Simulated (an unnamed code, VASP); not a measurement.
# One calculation of MoS2, two programs

Contents of INCAR:

```
SYSTEM = MoS2
ALGO = Normal
EDIFF = 1E-7
ENCUT = 520
GGA = PE
ISIF = 2
ISMEAR = 0
IVDW = 12
LASPH = .TRUE.
LCHARG = .FALSE.
LREAL = .FALSE.
LWAVE = .FALSE.
NBANDS = 49
NELM = 80
PREC = Accurate
SIGMA = 0.05
```

File KPOINTS:

```
k-points
0
G
  10 10 2
  0 0 0
```

Contents of POSCAR:

```
MoS2
1.0
   -1.5764743774     -2.7305337185      0.0000000000
    1.5764743774     -2.7305337185      0.0000000000
    0.0000000000      0.0000000000     18.2396049492
Mo S
3 6
Direct
    1.0000000000      1.0000000000      0.8219447753
    0.3333333333      0.3333333333      0.1644157335
    0.6666666667      0.6666666667      0.4931802544
    1.0000000000      1.0000000000      0.5788646933
    0.3333333333      0.3333333333      0.9076292143
    0.6666666667      0.6666666667      0.2501001724
    1.0000000000      1.0000000000      0.4074118347
    0.3333333333      0.3333333333      0.7361763556
    0.6666666667      0.6666666667      0.0786473137
```

Input for the unnamed code:

```yaml
crystal:
  lattice:
    - [-1.5764743774, -2.7305337185, 0.0]
    - [1.5764743774, -2.7305337185, 0.0]
    - [0.0, 0.0, 18.2396049492]
  atoms:
    - { symbol: Mo, position: [1.0, 1.0, 0.8219447753] }
    - { symbol: Mo, position: [0.3333333333, 0.3333333333, 0.1644157335] }
    - { symbol: Mo, position: [0.6666666667, 0.6666666667, 0.4931802544] }
    - { symbol: S, position: [1.0, 1.0, 0.5788646933] }
    - { symbol: S, position: [0.3333333333, 0.3333333333, 0.9076292143] }
    - { symbol: S, position: [0.6666666667, 0.6666666667, 0.2501001724] }
    - { symbol: S, position: [1.0, 1.0, 0.4074118347] }
    - { symbol: S, position: [0.3333333333, 0.3333333333, 0.7361763556] }
    - { symbol: S, position: [0.6666666667, 0.6666666667, 0.0786473137] }
basis:
  ecutwfc: 420
kpoints:
  mp_grid: { grid: [10, 10, 2] }
hamiltonian:
  xc: pbe
  dispersion: d3bj
scf:
  occupations: { method: gaussian, width: 0.05 }
output:
  forces: true
  stress: true
  eigenvalues: true
```

Alike in both runs: task single point; functional PBE; dispersion D3(BJ); k mesh 10 × 10 × 2; occupations gaussian, width 0.05 eV; no spin polarisation.

|  | VASP | unnamed code |
| --- | --- | --- |
| version | VASP 6.6.1 | unnamed code |
| potentials or method | VASP PAW PBE potentials, release 64 (Mo_sv, S) | scalar-relativistic, plane waves, PAW |
| plane-wave cutoff (eV) | 520 | 420 |
| valence electrons in the cell | 78 | 78 |

|  | VASP | unnamed code | unnamed code less VASP |
| --- | --- | --- | --- |
| gap on the k mesh at the Fermi level (eV) | 0.87 | 0.85 | -0.017 |
| least direct gap on the mesh (eV) | 1.95 | 1.95 | -0.004 |
| pressure (GPa) | -0.3 | -0.1 | +0.13 |
| traceless stress, the component that is largest in VASP (GPa) | -0.20 | -0.16 | +0.035 |
| rms of the force components (eV/Å) | 0.021 | 0.024 | +0.0029 |

Atom by atom the forces differ by 0.006 eV/Å (rms over components).

How long it took:

|  | unnamed code | VASP |
| --- | --- | --- |
| wall time | 4.4 s | not given |
| run on | 2 threads | 1 core |
| processor | Intel Xeon 6975P-C (Granite Rapids) | Intel Xeon 8259CL |
| launch command | `dft run input.yaml --threads 2 --pin off --max-ram 5120MiB --backend cpu --events-out ev --progress --plain --runs-dir out` | `mpirun -np 1 vasp_std > vasp.out` |

Each run was timed once on a shared host, so it is rough. A time includes anything else that the run computed. The unnamed code was a development build.
